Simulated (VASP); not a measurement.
**Ni2Pt: single point with PBE**

Crystal: Ni2Pt.

```xyz
3
Lattice="2.6139 0.0000 0.0000 -1.3069 2.2637 0.0000 0.0000 0.0000 6.1199" Properties=species:S:1:pos:R:3 pbc="T T T"
Ni    1.3069    0.7546    5.1874
Ni    0.0000    1.5091    0.9324
Pt    0.0000    0.0000    3.0599
```

```json
{
  "Program": "VASP 6.6.1",
  "Task": "single point",
  "Functional": "PBE",
  "Potentials or basis": "VASP PAW PBE potentials, release 64 (Ni, Pt)",
  "Cutoff": "520 eV",
  "k mesh": "18 × 18 × 8",
  "Occupations": "gaussian, width 0.1 eV",
  "Spin": "collinear spin, ferromagnetic start",
  "Starting moments": "[0.87, 0.87, 0.23] μB"
}
```

```json
{
  "Pressure": "14.7 GPa",
  "Largest force": "0.003 eV/Å",
  "Net moment": "1.58 μB per cell",
  "Site moments": "Ni +0.71; Pt +0.18 μB",
  "Valence electrons inside the program's atomic spheres": "Ni 9.27; Pt 9.62"
}
```

Forces in eV/Å, atoms in the order of the input:
```
Ni   0.000  0.000 -0.003
Ni   0.000  0.000  0.003
Pt   0.000  0.000  0.000
```

Levels at points of the mesh, in eV from the Fermi level:
Spin up:
| k point | band 12 | band 13 | band 14 | band 15 | band 16 | band 17 | band 18 | band 19 | band 20 | band 21 |
| --- | --- | --- | --- | --- | --- | --- | --- | --- | --- | --- |
| (0.00, 0.00, 0.00) | -1.93 | -1.29 | -1.29 | -1.05 | -1.05 | -0.88 | -0.88 | 10.74 | 12.14 | 15.64 |
| (0.50, 0.00, 0.00) | -0.68 | -0.42 | -0.36 | 0.57 | 1.31 | 2.17 | 2.49 | 6.09 | 7.52 | 9.65 |
| (0.00, 0.00, 0.50) | -1.56 | -1.56 | -1.38 | -1.38 | -0.39 | -0.39 | 0.08 | 6.63 | 15.60 | 16.42 |
| (0.50, 0.00, 0.50) | -0.77 | -0.68 | -0.58 | -0.51 | 0.56 | 1.91 | 3.09 | 6.00 | 9.37 | 11.14 |
Spin down:
```csv
k point,band 12,band 13,band 14,band 15,band 16,band 17
"(0.00, 0.00, 0.00)",-1.24,-0.71,-0.71,-0.48,-0.48,-0.17
"(0.50, 0.00, 0.00)",-0.01,0.39,0.39,0.76,1.73,2.16
"(0.00, 0.00, 0.50)",-1.17,-1.17,-0.77,-0.77,0.09,0.31
"(0.50, 0.00, 0.50)",-0.39,-0.01,0.17,0.19,0.71,2.27
```

Run time: 8.1 min on 1 thread of Intel Xeon 8481C, with other jobs on the host, peak memory 0.46 GiB.

Caveat: the cell stands under pressure; spin-orbit coupling is left out, which moves the levels of the heavy elements.
